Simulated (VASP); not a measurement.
# C (Fm-3m) in VASP: further runs

Aim: see how the results for C move with the level of theory and the settings. Levels: LDA, PBEsol, r2SCAN. Tasks: single point.

All numbers are computed with VASP 6.6.1; they aren't measurements. Logs are shortened: lines on timing, memory, paths and dates and some standing lists are left out, and cuts for length are marked.

### 1 The cell of the first run

It takes space group Fm-3m (No. 225, cubic). Conventional cell: a = 3.086 Å, b = 3.086 Å, c = 3.086 Å, α = 90.00°, β = 90.00°, γ = 90.00°. C (site symmetry m-3m) has 12 C at 2.18 Å within 2.9 Å.

### 2 Single point, LDA

INCAR reads:

```
SYSTEM = C
PREC = Accurate ; ENCUT = 520
EDIFF = 1E-6 ; ISMEAR = -1
SIGMA = 0.03 ; LREAL = .False.
LASPH = .True. ; NELM = 80
ALGO = Normal ; ISIF = 2
LWAVE = .False. ; LCHARG = .False.
NBANDS = 8
```

KPOINTS reads:

```
Automatic mesh
0
Gamma
  16 16 16
  0 0 0
```

POSCAR reads:

```
C
1.0
    0.0000000000      1.5429626004      1.5429626004
    1.5429626004      0.0000000000      1.5429626004
    1.5429626004      1.5429626004      0.0000000000
C
1
Direct
    0.0000000000      0.0000000000      0.0000000000
```

Potentials or basis: VASP PAW LDA potentials, release 64 (C).

Run with:

```sh
> cat potpaw_LDA.64/C/POTCAR > POTCAR
> mpirun -np 1 vasp_std > vasp.out
```

OUTCAR:

```text
SYSTEM = C
   PREC = Accurate
   ENCUT = 520
   EDIFF = 1E-6
   ISMEAR = -1
   LREAL = .False.
   LASPH = .True.
   NELM = 80
   ISIF = 2

 ion  position               nearest neighbor table
   1  0.000  0.000  0.000-

  LATTYP: Found a face centered cubic cell.
 ALAT       =     3.0859252008

  Lattice vectors:

 A1 = (   0.0000000000,   1.5429626004,   1.5429626004)
 A2 = (   1.5429626004,   0.0000000000,   1.5429626004)
 A3 = (   1.5429626004,   1.5429626004,   0.0000000000)

Analysis of symmetry for initial positions (statically):
=====================================================================
 Subroutine PRICEL returns:
 Original cell was already a primitive cell.

 Routine SETGRP: Setting up the symmetry group for a
 face centered cubic supercell.

 Subroutine GETGRP returns: Found 48 space group operations
 (whereof 48 operations were pure point group operations)
 out of a pool of 48 trial point group operations.

The static configuration has the point symmetry O_h .

Analysis of symmetry for dynamics (positions and initial velocities):
=====================================================================
 Subroutine PRICEL returns:
 Original cell was already a primitive cell.

 Routine SETGRP: Setting up the symmetry group for a
 face centered cubic supercell.

 Subroutine GETGRP returns: Found 48 space group operations
 (whereof 48 operations were pure point group operations)
 out of a pool of 48 trial point group operations.

The dynamic configuration has the point symmetry O_h .

 Subroutine INISYM returns: Found 48 space group operations
 (whereof 48 operations are pure point group operations),
 and found     1 'primitive' translations

----------------------------------------------------------------------------------------

                                     Primitive cell

  volume of cell :       7.3468

  direct lattice vectors                    reciprocal lattice vectors
     0.000000000  1.542962600  1.542962600    -0.324051924  0.324051924  0.324051924
     1.542962600  0.000000000  1.542962600     0.324051924 -0.324051924  0.324051924
     1.542962600  1.542962600  0.000000000     0.324051924  0.324051924 -0.324051924

  length of vectors
     2.182078636  2.182078636  2.182078636     0.561274397  0.561274397  0.561274397

  position of ions in fractional coordinates (direct lattice)
     0.000000000  0.000000000  0.000000000

  ion indices of the primitive-cell ions
   primitive index   ion index
                 1           1

----------------------------------------------------------------------------------------

 KPOINTS: Automatic mesh

Automatic generation of k-mesh.
 Grid dimensions read from file:
 generate k-points for:   16   16   16

 Generating k-lattice:

  Cartesian coordinates                     Fractional coordinates (reciprocal lattice)
    -0.020253245  0.020253245  0.020253245     0.062500000  0.000000000  0.000000000
     0.020253245 -0.020253245  0.020253245     0.000000000  0.062500000  0.000000000
     0.020253245  0.020253245 -0.020253245     0.000000000  0.000000000  0.062500000

  Length of vectors
     0.035079650  0.035079650  0.035079650

  Shift w.r.t. Gamma in fractional coordinates (k-lattice)
     0.000000000  0.000000000  0.000000000

 Subroutine IBZKPT returns following result:
 ===========================================

 Found    145 irreducible k-points:

 Following reciprocal coordinates:
            Coordinates               Weight
  0.000000  0.000000  0.000000      1.000000
  0.062500  0.000000  0.000000      8.000000
  0.125000  0.000000  0.000000      8.000000
  0.187500  0.000000  0.000000      8.000000
  0.250000  0.000000  0.000000      8.000000
  0.312500  0.000000  0.000000      8.000000
[... 16 lines left out ...]
 -0.125000  0.062500  0.000000     24.000000
 -0.062500  0.062500  0.000000     12.000000
 [... further k-points ...]
   k-points           NKPTS =    145   k-points in BZ     NKDIM =    145   number of bands    NBANDS=      8
   number of dos      NEDOS =    301   number of ions     NIONS =      1
   total plane-waves  NPLWV =   4096
   dimension x,y,z NGX =    16 NGY =   16 NGZ =   16
   dimension x,y,z NGXF=    32 NGYF=   32 NGZF=   32
   ions per type =               1
   NGX,Y,Z   is equivalent  to a cutoff of  12.19, 12.19, 12.19 a.u.
   NGXF,Y,Z  is equivalent  to a cutoff of  24.38, 24.38, 24.38 a.u.
 SYSTEM =  C
   PREC   = accura    normal or accurate (medium, high low for compatibility)
   ISTART =      0    job   : 0-new  1-cont  2-samecut
   ICHARG =      2    charge: 1-file 2-atom 10-const
   ISPIN  =      1    spin polarized calculation?
   LNONCOLLINEAR =      F non collinear calculations
   LSORBIT =      F    spin-orbit coupling
   LASPH  =      T    aspherical Exc in radial PAW
   ENCUT  =  520.0 eV  38.22 Ry    6.18 a.u.   4.06  4.06  4.06*2*pi/ulx,y,z
   NELM   =     80;   NELMIN=  2; NELMDL= -5     # of ELM steps
   EDIFF  = 0.1E-05   stopping-criterion for ELM
   LREAL  =      F    real-space projection
   EDIFFG = 0.1E-04   stopping-criterion for IOM
   NSW    =      0    number of steps for IOM
   IBRION =     -1    ionic relax: 0-MD 1-quasi-New 2-CG
   NFREE  =      0    steps in history (QN), initial steepest desc. (CG)
   ISIF   =      2    stress and relaxation
   ISYM   =      2    0-nonsym 1-usesym 2-fastsym
   POTIM  = 0.5000    time-step for ionic-motion
   TEBEG  =    0.0;   TEEND  =   0.0 temperature during run
   PSTRESS=    0.0 pullay stress
   NELECT =       4.0000    total number of electrons
   NUPDOWN=      -1.0000    fix difference up-down
   EMIN   =  10.00;   EMAX   =-10.00  energy-range for DOS
   EFERMI =   0.00;   METHOD = LEGACY
   ISMEAR =    -1;   SIGMA  =   0.03  broadening in eV -4-tet -1-fermi 0-gaus
   EFERMI_NEDOS =   21; number of points for ismear=-14 and -15
   IALGO  =     38    algorithm
   IMIX   =      4    mixing-type and parameters
     AMIX     =   0.40;   BMIX     =  1.00
     AMIX_MAG =   1.60;   BMIX_MAG =  1.00
  volume/ion in A,a.u.               =       7.35        49.58
  Fermi-wavevector in a.u.,A,eV,Ry     =   1.336789  2.526164 24.313666  1.787004
  Thomas-Fermi vector in A             =   2.465388
   LORBIT       =      0    0 simple, 1 ext, 2 COOP (PROOUT), +10 PAW based schemes
   GGA     = CA    functional components
   LHFCALC =     F    Hartree Fock is set to
   AEXX    =    0.0000 exact exchange contribution
   IVDW    =     0    specifies the selected vdW correction
   LEPSILON=     F    determine dielectric tensor
   LRPA    =     F    only Hartree local field effects (RPA)
 non-spin polarized calculation
  energy-cutoff  :      520.00
  volume of cell :        7.35
 maximum number of plane-waves:       210
   NGX =  9   NGY =  9   NGZ =  9

 number of electron       4.0000000 magnetization

 Free energy of the ion-electron system (eV)
  ---------------------------------------------------
  ext. energy  EPLUGINS =         0.00000000
  ---------------------------------------------------
  free energy    TOTEN  =        -5.49680583 eV

  energy without entropy =       -5.49528257  energy(sigma->0) =       -5.49604420

 E-fermi :   7.5799     XC(G=0): -12.7850

 val. band max:        7.4968371444   @ k =   0.4375   0.2500   0.1250
 cond. band min:       7.5850051976   @ k =  -0.3750   0.2500   0.0000
 fundamental gap:      0.0881680532
 Fermi energy:         7.5798581061

 k-point     1 :       0.0000    0.0000    0.0000
  band No.  band energies     occupation
      1     -11.0229      2.00000
      2      15.3514      0.00000
      3      15.3514      0.00000
      4      15.3514      0.00000
      5      37.4892      0.00000
      6      37.4892      0.00000
      7      37.4892      0.00000
      8      38.4111      0.00000

 k-point     2 :       0.0625    0.0000    0.0000
  band No.  band energies     occupation
      1     -10.8682      2.00000
      2      14.8952      0.00000
      3      15.2720      0.00000
      4      15.2720      0.00000
      5      36.0334      0.00000
      6      37.7172      0.00000
      7      37.7172      0.00000
      8      38.3354      0.00000

 k-point     3 :       0.1250    0.0000    0.0000
  band No.  band energies     occupation
      1     -10.4050      2.00000
      2      13.5718      0.00000
      3      15.0540      0.00000
      4      15.0540      0.00000
      5      34.1650      0.00000
      6      38.1051      0.00000
      7      38.2262      0.00000
      8      38.2262      0.00000

 k-point     4 :       0.1875    0.0000    0.0000
  band No.  band energies     occupation
      1      -9.6350      2.00000
      2      11.5444      0.00000
      3      14.7487      0.00000
      4      14.7487      0.00000
      5      32.9283      0.00000
      6      37.7223      0.00000
      7      38.3974      0.00000
      8      38.3974      0.00000

 k-point     5 :       0.2500    0.0000    0.0000
  band No.  band energies     occupation
      1      -8.5612      2.00000
      2       9.0634      0.00000
      3      14.4179      0.00000
      4      14.4179      0.00000
      5      32.2920      0.00000
      6      37.2262      0.00000
      7      37.7109      0.00000
      8      37.7109      0.00000
[... 177 lines left out ...]
 k-point    22 :      -0.1875    0.0625    0.0000
  band No.  band energies     occupation
      1      -9.1744      2.00000
      2      10.8114      0.00000
      3      13.8048      0.00000
      4      14.9494      0.00000
      5      32.5122      0.00000
      6      36.4022      0.00000
      7      38.4410      0.00000
      8      38.9329      0.00000

 k-point    23 :      -0.1250    0.0625    0.0000
  band No.  band energies     occupation
      1     -10.0453      2.00000
      2      12.9645      0.00000
      3      14.2217      0.00000
      4      15.2079      0.00000
      5      33.3222      0.00000
      6      37.4308      0.00000
      7      38.5335      0.00000
      8      38.7430      0.00000

 k-point    24 :      -0.0625    0.0625    0.0000
  band No.  band energies     occupation
      1     -10.6107      2.00000
      2      14.3994      0.00000
      3      14.7226      0.00000
      4      15.3267      0.00000
      5      34.6833      0.00000
      6      37.9748      0.00000
      7      38.0375      0.00000
      8      38.3046      0.00000

 [... further k-points ...]
[... 5 lines left out ...]
  --------------------------------------------------------------------------------------
  -------------------------------------------------------------------------------------
  Total       -0.4459168     -0.4459168     -0.4459168      0.0000000     -0.0000000     -0.0000000
  in kB      -97.2452111    -97.2452111    -97.2452111      0.0000000     -0.0000000     -0.0000000
  external PRESSURE =     -97.2452111 kB  Pullay stress =       0.0000000 kB

 VOLUME and BASIS-vectors are now :
 -----------------------------------------------------------------------------
  energy-cutoff  :      520.00
  volume of cell :        7.35
      direct lattice vectors                 reciprocal lattice vectors
     0.000000000  1.542962600  1.542962600    -0.324051924  0.324051924  0.324051924
     1.542962600  0.000000000  1.542962600     0.324051924 -0.324051924  0.324051924
     1.542962600  1.542962600  0.000000000     0.324051924  0.324051924 -0.324051924

 POSITION                                       TOTAL-FORCE (eV/Angst)
 -----------------------------------------------------------------------------------
      0.00000      0.00000      0.00000        -0.000000     -0.000000      0.000000
 -----------------------------------------------------------------------------------
    total drift:                               -0.000000      0.000000     -0.000000

  FREE ENERGIE OF THE ION-ELECTRON SYSTEM (eV)
  ---------------------------------------------------
  free  energy   TOTEN  =        -5.4968058287 eV

  energy  without entropy=       -5.4952825675  energy(sigma->0) =       -5.49604420
```

It took 4.4 s on 1 thread of Intel Xeon Platinum 8259CL at 2.50GHz (Skylake/Cascade Lake), shared host; peak memory 0.11 GiB.

Results:

- Free energy: -5.4968 eV
- Pressure: -9.7 GPa
- Band gap on the k mesh: zero (band 2 reaches 15.35 eV, above the bottom of band 3 at 4.04 eV)

Levels at points of the mesh, in eV from the Fermi level:
```csv
k point,band 1,band 2,band 3,band 4,band 5,band 6
"(0.00, 0.00, 0.00)",-18.60,7.77,7.77,7.77,29.91,29.91
"(0.50, 0.00, 0.00)",-9.27,-8.65,6.09,6.09,24.58,27.34
"(0.50, 0.50, 0.00)",-6.77,-5.37,2.14,2.14,14.67,16.24
```

### 3 Single point, PBEsol

INCAR reads:

```
SYSTEM = C
PREC = Accurate
ENCUT = 520
EDIFF = 1E-6
ISMEAR = -1
SIGMA = 0.03
LREAL = .False.
LASPH = .True.
NELM = 100
ALGO = Normal
ISIF = 2
LWAVE = .False.
LCHARG = .True.
GGA = PS
LELF = .True.
LVHAR = .True.
NBANDS = 8
```

KPOINTS is that of step 2.

POSCAR is that of step 2.

Potentials or basis: VASP PAW PBE potentials, release 64 (C).

Run with:

```sh
> cat potpaw_PBE.64/C/POTCAR > POTCAR
> mpirun -np 1 vasp_std > vasp.out
```

OUTCAR:

```text
SYSTEM = C
   PREC = Accurate
   ENCUT = 520
   EDIFF = 1E-6
   ISMEAR = -1
   LREAL = .False.
   LASPH = .True.
   NELM = 100
   ISIF = 2
   GGA = PS

 ion  position               nearest neighbor table
   1  0.000  0.000  0.000-

  LATTYP: Found a face centered cubic cell.
 ALAT       =     3.0859252008

  Lattice vectors:

 A1 = (   0.0000000000,   1.5429626004,   1.5429626004)
 A2 = (   1.5429626004,   0.0000000000,   1.5429626004)
 A3 = (   1.5429626004,   1.5429626004,   0.0000000000)

[... 432 lines left out ...]
  band No.  band energies     occupation
      1     -10.7746      2.00000
      2      14.5195      0.00000
      3      14.8591      0.00000
      4      15.4794      0.00000
      5      34.5647      0.00000
      6      37.8551      0.00000
      7      37.9489      0.00000
      8      38.1758      0.00000

 [... further k-points ...]
[... 5 lines left out ...]
  --------------------------------------------------------------------------------------
  -------------------------------------------------------------------------------------
  Total       -0.3147308     -0.3147308     -0.3147308     -0.0000000     -0.0000000     -0.0000000
  in kB      -68.6362563    -68.6362563    -68.6362563     -0.0000000     -0.0000000     -0.0000000
  external PRESSURE =     -68.6362563 kB  Pullay stress =       0.0000000 kB

 VOLUME and BASIS-vectors are now :
 -----------------------------------------------------------------------------
  energy-cutoff  :      520.00
  volume of cell :        7.35
      direct lattice vectors                 reciprocal lattice vectors
     0.000000000  1.542962600  1.542962600    -0.324051924  0.324051924  0.324051924
     1.542962600  0.000000000  1.542962600     0.324051924 -0.324051924  0.324051924
     1.542962600  1.542962600  0.000000000     0.324051924  0.324051924 -0.324051924

 POSITION                                       TOTAL-FORCE (eV/Angst)
 -----------------------------------------------------------------------------------
      0.00000      0.00000      0.00000         0.000000      0.000000     -0.000000
 -----------------------------------------------------------------------------------
    total drift:                                0.000000      0.000000     -0.000000

  FREE ENERGIE OF THE ION-ELECTRON SYSTEM (eV)
  ---------------------------------------------------
  free  energy   TOTEN  =        -5.1759843332 eV

  energy  without entropy=       -5.1744850461  energy(sigma->0) =       -5.17523469
```

Run time: 5 s. Hardware: 1 thread of Intel Xeon Platinum 8259CL at 2.50GHz (Skylake/Cascade Lake), shared host; peak memory 0.11 GiB.

What came out:

- Free energy: -5.1760 eV
- Pressure: -6.9 GPa
- Band gap on the k mesh: zero (band 2 reaches 15.50 eV, above the bottom of band 3 at 4.02 eV)

Caveat: the PAW data sets were made with another functional, which shifts forces and pressure a little.

(Continued in part 2 of 2.)
